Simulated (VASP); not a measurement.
The system is P.

```
P
1.0
     2.44446    0.00000    0.00000
     0.00000    2.44446    0.00000
     0.00000    0.00000    2.44446
P
1
Direct
  0.00000 0.00000 0.00000
```

The cell was generated, and may not be a known phase.

Base run:

- Program: VASP 6.6.1
- Functional: PBE
- Potentials or basis: VASP PAW PBE potentials, release 64 (P)
- Cutoff: 520 eV
- k mesh: 22 × 22 × 22
- Occupations: gaussian, width 0.1 eV
- Spin: no spin polarisation

Its results: band gap on the k mesh zero (an odd number of electrons rules out a gap without spin polarisation); pressure -0.3 GPa.

**Question.** The run is repeated on the same cell with these changes: functional from PBE to r2SCAN. What comes out?

**Answer.** Band gap on the k mesh zero (an odd number of electrons rules out a gap without spin polarisation); pressure -1.7 GPa.

Caveats: an odd number of electrons without spin polarisation forces a metal; a magnetic or distorted state may lie lower; the PAW data sets were made with another functional, which shifts forces and pressure a little (at least some runs).

Wall time of the runs: PBE single point, 10 s; r2SCAN single point, 49 s. They ran on one MPI rank of AMD EPYC 9R45 (Zen 5). Launch command: `mpirun -np 1 vasp_std > vasp.out`. This isn't a like-for-like benchmark. The hosts were shared, so the times are rough.
